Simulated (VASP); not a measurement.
# FeRe6Pb2 in VASP: notebook

FeRe6Pb2 is run at these levels: PBE; tasks: single point.

Everything below comes from runs of VASP 6.6.1. Logs are shortened: lines on timing, memory, paths and dates and some standing lists are left out, and cuts for length are marked.

### Step 1. The cell of the first run

The typed cell holds 9 atoms: a = 7.112 Å, b = 7.112 Å, c = 3.659 Å, α = 90.00°, β = 90.00°, γ = 120.00°.

### Step 2. Single point, PBE

File INCAR:

```
PREC     = Accurate       # precision mode
ENCUT    = 520            # plane-wave cutoff, eV
EDIFF    = 1E-6           # SCF threshold, eV
ISMEAR   = -1             # smearing method
SIGMA    = 0.1            # smearing width, eV
LREAL    = F              # projectors in reciprocal space
LASPH    = T              # aspherical terms in the spheres
NELM     = 60             # most SCF steps
ALGO     = Normal         # electronic algorithm
ISIF     = 2              # what is computed and relaxed
LWAVE    = F              # write WAVECAR
LCHARG   = F              # write CHGCAR
GGA      = PE             # functional
NBANDS   = 49             # bands
```

File KPOINTS:

```
Automatic mesh
0
Gamma
  3 3 5
```

File POSCAR:

```
FeRe6Pb2
1.0
    7.1122460000      0.0000000000      0.0000000000
   -3.5561230000      6.1593900000      0.0000000000
    0.0000000000      0.0000000000      3.6588450000
Pb Re Fe
2 6 1
Direct
    0.3333000000      0.6667000000      0.0000000000
    0.6667000000      0.3333000000      0.0000000000
    0.2420000000      0.0000000000      0.0000000000
    0.7580000000      0.7580000000      0.0000000000
    0.0000000000      0.2420000000      0.0000000000
    0.5970000000      0.0000000000      0.5000000000
    0.4030000000      0.4030000000      0.5000000000
    0.0000000000      0.5970000000      0.5000000000
    0.0000000000      0.0000000000      0.5000000000
```

Potentials or basis: VASP PAW PBE potentials, release 64 (Pb_d, Re, Fe).

Run with:

```sh
cat potpaw_PBE.64/Pb_d/POTCAR potpaw_PBE.64/Re/POTCAR potpaw_PBE.64/Fe/POTCAR > POTCAR
mpirun -np 1 vasp_std > vasp.out
```

OUTCAR:

```text
PREC = Accurate
   ENCUT = 520
   EDIFF = 1E-6
   ISMEAR = -1
   LREAL = F
   LASPH = T
   NELM = 60
   ISIF = 2
   GGA = PE

 ion  position               nearest neighbor table
   1  0.333  0.667  0.000-   3 2.75   5 2.75   4 2.75   8 2.83   8 2.83   6 2.84   6 2.84   7 2.84
                             7 2.84   2 4.11   2 4.11   2 4.11
   2  0.667  0.333  0.000-   5 2.75   3 2.75   4 2.75   6 2.83   6 2.83   8 2.84   8 2.84   7 2.84
                             7 2.84   1 4.11   1 4.11   1 4.11
   3  0.242  0.000  0.000-   9 2.51   9 2.51   1 2.75   2 2.75   4 2.98   5 2.98   7 3.10   7 3.10
                             8 3.10   8 3.10   6 3.12   6 3.12
   4  0.758  0.758  0.000-   9 2.51   9 2.51   1 2.75   2 2.75   3 2.98   5 2.98   8 3.10   8 3.10
                             6 3.10   6 3.10   7 3.12   7 3.12
   5  0.000  0.242  0.000-   9 2.51   9 2.51   2 2.75   1 2.75   3 2.98   4 2.98   7 3.10   7 3.10
                             6 3.10   6 3.10   8 3.12   8 3.12
   6  0.597  0.000  0.500-   2 2.83   2 2.83   1 2.84   1 2.84   9 2.87   5 3.10   4 3.10   4 3.10
                             5 3.10   3 3.12   3 3.12
   7  0.403  0.403  0.500-   2 2.84   2 2.84   1 2.84   1 2.84   9 2.87   5 3.10   5 3.10   3 3.10
                             3 3.10   4 3.12   4 3.12
   8  0.000  0.597  0.500-   1 2.83   1 2.83   2 2.84   2 2.84   9 2.87   4 3.10   4 3.10   3 3.10
                             3 3.10   5 3.12   5 3.12
   9  0.000  0.000  0.500-   3 2.51   3 2.51   5 2.51   4 2.51   4 2.51   5 2.51   6 2.87   8 2.87
                             7 2.87

  LATTYP: Found a hexagonal cell.
 ALAT       =     7.1122460000
 C/A-ratio  =     0.5144429762

  Lattice vectors:

 A1 = (   7.1122460000,   0.0000000000,   0.0000000000)
 A2 = (  -3.5561230000,   6.1593900000,   0.0000000000)
 A3 = (   0.0000000000,   0.0000000000,   3.6588450000)

Analysis of symmetry for initial positions (statically):
=====================================================================
 Subroutine PRICEL returns:
 Original cell was already a primitive cell.

 Routine SETGRP: Setting up the symmetry group for a
 hexagonal supercell.

 Subroutine GETGRP returns: Found  4 space group operations
 (whereof  4 operations were pure point group operations)
 out of a pool of 24 trial point group operations.

The static configuration has the point symmetry C_2v.

Analysis of symmetry for dynamics (positions and initial velocities):
=====================================================================
 Subroutine PRICEL returns:
 Original cell was already a primitive cell.

 Routine SETGRP: Setting up the symmetry group for a
 hexagonal supercell.

 Subroutine GETGRP returns: Found  4 space group operations
 (whereof  4 operations were pure point group operations)
 out of a pool of 24 trial point group operations.

The dynamic configuration has the point symmetry C_2v.

 Subroutine INISYM returns: Found  4 space group operations
 (whereof  4 operations are pure point group operations),
 and found     1 'primitive' translations

----------------------------------------------------------------------------------------

                                     Primitive cell

  volume of cell :     160.2834

  direct lattice vectors                    reciprocal lattice vectors
     7.112246000  0.000000000  0.000000000     0.140602561  0.081176870  0.000000000
    -3.556123000  6.159390000  0.000000000     0.000000000  0.162353740  0.000000000
     0.000000000  0.000000000  3.658845000     0.000000000  0.000000000  0.273310293

  length of vectors
     7.112246000  7.112249712  3.658845000     0.162353824  0.162353740  0.273310293

  position of ions in fractional coordinates (direct lattice)
     0.333300000  0.666700000  0.000000000
     0.666700000  0.333300000  0.000000000
     0.242000000  0.000000000  0.000000000
     0.758000000  0.758000000  0.000000000
     0.000000000  0.242000000  0.000000000
     0.597000000  0.000000000  0.500000000
     0.403000000  0.403000000  0.500000000
     0.000000000  0.597000000  0.500000000
     0.000000000  0.000000000  0.500000000

  ion indices of the primitive-cell ions
   primitive index   ion index
                 1           1
                 2           2
                 3           3
                 4           4
                 5           5
                 6           6
                 7           7
                 8           8
                 9           9

----------------------------------------------------------------------------------------

 KPOINTS: Automatic mesh

Automatic generation of k-mesh.
 Grid dimensions read from file:
 generate k-points for:    3    3    5

 Generating k-lattice:

  Cartesian coordinates                     Fractional coordinates (reciprocal lattice)
     0.046867520  0.027058957  0.000000000     0.333333333  0.000000000  0.000000000
     0.000000000  0.054117913  0.000000000     0.000000000  0.333333333  0.000000000
     0.000000000  0.000000000  0.054662059     0.000000000  0.000000000  0.200000000

  Length of vectors
     0.054117941  0.054117913  0.054662059

  Shift w.r.t. Gamma in fractional coordinates (k-lattice)
     0.000000000  0.000000000  0.000000000

 Subroutine IBZKPT returns following result:
 ===========================================

 Found     12 irreducible k-points:

 Following reciprocal coordinates:
            Coordinates               Weight
  0.000000  0.000000  0.000000      1.000000
  0.333333 -0.000000  0.000000      4.000000
 -0.333333  0.333333  0.000000      2.000000
  0.333333  0.333333  0.000000      2.000000
  0.000000  0.000000  0.200000      2.000000
  0.333333 -0.000000  0.200000      8.000000
 -0.333333  0.333333  0.200000      4.000000
  0.333333  0.333333  0.200000      4.000000
  0.000000  0.000000  0.400000      2.000000
  0.333333 -0.000000  0.400000      8.000000
 -0.333333  0.333333  0.400000      4.000000
  0.333333  0.333333  0.400000      4.000000
   k-points           NKPTS =     12   k-points in BZ     NKDIM =     12   number of bands    NBANDS=     49
   number of dos      NEDOS =    301   number of ions     NIONS =      9
   total plane-waves  NPLWV =  81648
   dimension x,y,z NGX =    54 NGY =   54 NGZ =   28
   dimension x,y,z NGXF=   108 NGYF=  108 NGZF=   56
   ions per type =               2   6   1
   NGX,Y,Z   is equivalent  to a cutoff of  12.62, 12.62, 12.72 a.u.
   NGXF,Y,Z  is equivalent  to a cutoff of  25.24, 25.24, 25.44 a.u.
 SYSTEM =  unknown system
   PREC   = accura    normal or accurate (medium, high low for compatibility)
   ISTART =      0    job   : 0-new  1-cont  2-samecut
   ICHARG =      2    charge: 1-file 2-atom 10-const
   ISPIN  =      1    spin polarized calculation?
   LNONCOLLINEAR =      F non collinear calculations
   LSORBIT =      F    spin-orbit coupling
   LASPH  =      T    aspherical Exc in radial PAW
   ENCUT  =  520.0 eV  38.22 Ry    6.18 a.u.  13.22 13.22  6.80*2*pi/ulx,y,z
   NELM   =     60;   NELMIN=  2; NELMDL= -5     # of ELM steps
   EDIFF  = 0.1E-05   stopping-criterion for ELM
   LREAL  =      F    real-space projection
[... 7 lines left out ...]
   TEBEG  =    0.0;   TEEND  =   0.0 temperature during run
   PSTRESS=    0.0 pullay stress
   NELECT =      78.0000    total number of electrons
   NUPDOWN=      -1.0000    fix difference up-down
   EMIN   =  10.00;   EMAX   =-10.00  energy-range for DOS
   EFERMI =   0.00;   METHOD = LEGACY
   ISMEAR =    -1;   SIGMA  =   0.10  broadening in eV -4-tet -1-fermi 0-gaus
   EFERMI_NEDOS =   21; number of points for ismear=-14 and -15
   IALGO  =     38    algorithm
   IMIX   =      4    mixing-type and parameters
     AMIX     =   0.40;   BMIX     =  1.00
     AMIX_MAG =   1.60;   BMIX_MAG =  1.00
  volume/ion in A,a.u.               =      17.81       120.18
  Fermi-wavevector in a.u.,A,eV,Ry     =   1.287687  2.433375 22.560323  1.658137
  Thomas-Fermi vector in A             =   2.419686
   LORBIT       =      0    0 simple, 1 ext, 2 COOP (PROOUT), +10 PAW based schemes
   GGA     = PE    functional components
   LHFCALC =     F    Hartree Fock is set to
   AEXX    =    0.0000 exact exchange contribution
   IVDW    =     0    specifies the selected vdW correction
   LEPSILON=     F    determine dielectric tensor
   LRPA    =     F    only Hartree local field effects (RPA)
 non-spin polarized calculation
  energy-cutoff  :      520.00
  volume of cell :      160.28
 maximum number of plane-waves:      4327
 NGX is ok and might be reduce to    54
   NGX = 27   NGY = 27   NGZ = 13

 number of electron      77.9999997 magnetization

 Free energy of the ion-electron system (eV)
  ---------------------------------------------------
  ext. energy  EPLUGINS =         0.00000000
  ---------------------------------------------------
  free energy    TOTEN  =       -78.65795467 eV

  energy without entropy =      -78.25063754  energy(sigma->0) =      -78.45429611

 E-fermi :   7.6179     XC(G=0): -12.5333

 val. band max:        7.5517960564   @ k =  -0.3333   0.3333   0.2000
 cond. band min:       7.6183112429   @ k =  -0.3333   0.3333   0.0000
 fundamental gap:      0.0665151865
 Fermi energy:         7.6179059521

 k-point     1 :       0.0000    0.0000    0.0000
  band No.  band energies     occupation
      1      -9.6112      2.00000
      2      -9.5565      2.00000
      3      -9.5565      2.00000
      4      -9.5529      2.00000
      5      -9.5047      2.00000
      6      -9.5045      2.00000
[... 41 lines left out ...]
     48       9.0944      0.00000
     49       9.1497      0.00000

 k-point     2 :       0.3333   -0.0000    0.0000
  band No.  band energies     occupation
      1      -9.6007      2.00000
      2      -9.5743      2.00000
      3      -9.5607      2.00000
      4      -9.5436      2.00000
      5      -9.5058      2.00000
      6      -9.5025      2.00000
[... 512 lines left out ...]
 k-point    12 :       0.3333    0.3333    0.4000
  band No.  band energies     occupation
      1      -9.5718      2.00000
      2      -9.5457      2.00000
      3      -9.5427      2.00000
      4      -9.5426      2.00000
      5      -9.5221      2.00000
      6      -9.5220      2.00000
[... 41 lines left out ...]
     48       9.0655      0.00000
     49       9.1881      0.00000

------------------------ aborting loop because EDIFF is reached ----------------------------------------

  FORCE on cell =-STRESS in cart. coord.  units (eV):
  Direction    XX          YY          ZZ          XY          YZ          ZX
  --------------------------------------------------------------------------------------
  -------------------------------------------------------------------------------------
  Total      -13.5789894    -13.5811332    -15.0226566     -0.0018403      0.0000000      0.0000000
  in kB     -135.7342809   -135.7557106   -150.1650405     -0.0183951      0.0000000      0.0000000
  external PRESSURE =    -140.5516774 kB  Pullay stress =       0.0000000 kB

 VOLUME and BASIS-vectors are now :
 -----------------------------------------------------------------------------
  energy-cutoff  :      520.00
  volume of cell :      160.28
      direct lattice vectors                 reciprocal lattice vectors
     7.112246000  0.000000000  0.000000000     0.140602561  0.081176870  0.000000000
    -3.556123000  6.159390000  0.000000000     0.000000000  0.162353740  0.000000000
     0.000000000  0.000000000  3.658845000     0.000000000  0.000000000  0.273310293

 POSITION                                       TOTAL-FORCE (eV/Angst)
 -----------------------------------------------------------------------------------
     -0.00036      4.10647      0.00000         0.005933     -0.003627      0.000000
      3.55648      2.05292      0.00000        -0.006108      0.003324      0.000000
      1.72116      0.00000      0.00000        -2.792313      0.002771      0.000000
      2.69554      4.66882      0.00000         1.394280      2.414966      0.000000
     -0.86058      1.49057      0.00000         1.398556     -2.416830      0.000000
      4.24601      0.00000      1.82942         2.581001     -0.001385      0.000000
      1.43312      2.48223      1.82942        -1.289633     -2.233711      0.000000
     -2.12301      3.67716      1.82942        -1.291700      2.234522      0.000000
      0.00000      0.00000      1.82942        -0.000017     -0.000029      0.000000
 -----------------------------------------------------------------------------------
    total drift:                               -0.000080     -0.000115      0.000000

  FREE ENERGIE OF THE ION-ELECTRON SYSTEM (eV)
  ---------------------------------------------------
  free  energy   TOTEN  =       -78.6579546721 eV

  energy  without entropy=      -78.2506375380  energy(sigma->0) =      -78.45429611
```

Run time: 5.1 min. Hardware: 1 thread of Intel Xeon Platinum 8375C at 2.90GHz (Ice Lake), shared host; peak memory 0.32 GiB.

Results:

* Free energy: -78.6580 eV
* Pressure: -14.1 GPa
* Largest force: 2.792 eV/Å
* Band gap on the k mesh: zero (bands 39 and 40 overlap by 0.28 eV)

Forces on the atoms (eV/Å):
```
Pb   0.006 -0.004  0.000
Pb  -0.006  0.003  0.000
Re  -2.792  0.003  0.000
Re   1.394  2.415  0.000
Re   1.399 -2.417  0.000
Re   2.581 -0.001  0.000
Re  -1.290 -2.234  0.000
Re  -1.292  2.235  0.000
Fe   0.000  0.000  0.000
```

Levels at points of the mesh, in eV from the Fermi level:
```
           k point  band 35  band 36  band 37  band 38  band 39  band 40  band 41  band 42
(0.00, 0.00, 0.00)    -0.79    -0.79    -0.37     0.01     0.01     0.21     0.21     0.31
```

Caveat: the cell stands under tension; spin-orbit coupling is left out, which moves the levels of the heavy elements; the run has no spin polarisation; forces of over 1 eV/Å act on the atoms, so gaps and moduli don't describe the material at rest. Spin polarisation is off, so any magnetic state and its effect on volume and gap are missing.

(Continued in part 2 of 2.)

The gap in the log of VASP goes by the Fermi energy; the results here count the filled bands.